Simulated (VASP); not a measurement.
## Sn2O: relaxation of cell and atoms with PBE

The system is Sn2O.

```
Sn O
1.0
     3.26667    0.00000    0.00000
    -1.63333    2.82902    0.00000
     0.00000    0.00000    6.43226
Sn O
2 1
Cartesian
  1.6333 0.9430 1.6635
  0.0000 1.8860 4.7687
  0.0000 0.0000 0.0000
```

- Program: VASP 6.6.1
- Task: relaxation of cell and atoms
- Functional: PBE
- Potentials or basis: VASP PAW PBE potentials, release 64 (Sn_d, O)
- Cutoff: 600 eV
- k mesh: 12 × 12 × 8
- Occupations: gaussian, width 0.1 eV
- Spin: no spin polarisation
- Dipole correction: no
- Further INCAR settings: ALGO = Normal; EDIFF = 1e-06; IBRION = 2; EDIFFG = -0.01; NSW = 80; ISIF = 3

* Relaxed volume: 19.94 Å³/atom
* Relaxed cell: a = 3.267 Å, b = 3.267 Å, c = 6.471 Å, α = 90.00°, β = 90.00°, γ = 120.00°
* Space group after relaxing (to 0.1 Å): P-3m1 (No. 164)
* Energy gained by relaxing: 0.1 meV/atom
* Ionic steps: 10
* Pressure after relaxing: 0.0 GPa
* Largest force after relaxing: 0.003 eV/Å
* Band gap on the k mesh: zero (bands 17 and 18 overlap by 3.14 eV)

Forces on the atoms (eV/Å):
```
Sn   0.000  0.000  0.003
Sn   0.000  0.000 -0.003
O    0.000  0.000  0.000
```

The path:
| step | energy change (eV) | largest force (eV/Å) | pressure (GPa) | volume (Å³) |
| --- | --- | --- | --- | --- |
| 1 | 0.0000 | 0.0224 | 0.17 | 59.44 |
| 2 | -0.0001 | 0.0317 | -0.05 | 59.63 |
| 3 | -0.0001 | 0.0309 | -0.08 | 59.64 |
| 4 | -0.0002 | 0.0162 | -0.01 | 59.67 |
| 5 | -0.0003 | 0.0047 | 0.01 | 59.69 |
| 6 | -0.0003 | 0.0187 | 0.04 | 59.74 |
| 7 | -0.0003 | 0.0054 | 0.05 | 59.71 |
| 8 | -0.0004 | 0.0028 | -0.05 | 59.81 |
| 9 | -0.0004 | 0.0011 | -0.08 | 59.84 |
| 10 | -0.0004 | 0.0032 | -0.02 | 59.81 |

Final structure:
```cif
data_structure
_symmetry_space_group_name_H-M 'P 1'
_symmetry_Int_Tables_number 1
_cell_length_a 3.2669
_cell_length_b 3.2669
_cell_length_c 6.4711
_cell_angle_alpha 90.000
_cell_angle_beta 90.000
_cell_angle_gamma 120.000
_cell_volume 59.81
loop_
_atom_site_label
_atom_site_type_symbol
_atom_site_fract_x
_atom_site_fract_y
_atom_site_fract_z
_atom_site_occupancy
Sn1 Sn 0.66667 0.33333 0.25705 1
Sn2 Sn 0.33333 0.66667 0.74295 1
O1 O 0.00000 0.00000 0.00000 1
```

Levels at points of the mesh, in eV from the Fermi level:
| k point | band 14 | band 15 | band 16 | band 17 | band 18 | band 19 | band 20 | band 21 |
| --- | --- | --- | --- | --- | --- | --- | --- | --- |
| (0.00, 0.00, 0.00) | -3.20 | -3.20 | -2.49 | -1.97 | 5.57 | 6.87 | 6.87 | 7.61 |
| (0.50, 0.00, 0.00) | -5.10 | -3.84 | -3.64 | -3.26 | 0.23 | 2.70 | 3.70 | 4.43 |
| (0.00, 0.00, 0.50) | -4.73 | -3.20 | -3.20 | 1.31 | 2.00 | 7.37 | 7.37 | 7.85 |
| (0.50, 0.00, 0.50) | -5.91 | -3.82 | -2.47 | -2.29 | -0.80 | 1.86 | 3.68 | 5.27 |

It took 29 min on 1 thread of Intel Xeon 8259CL, with other jobs on the host, peak memory 0.34 GiB.

Caveat: spin-orbit coupling is left out, which moves the levels of the heavy elements. Zero-point motion and thermal expansion aren't in these numbers.
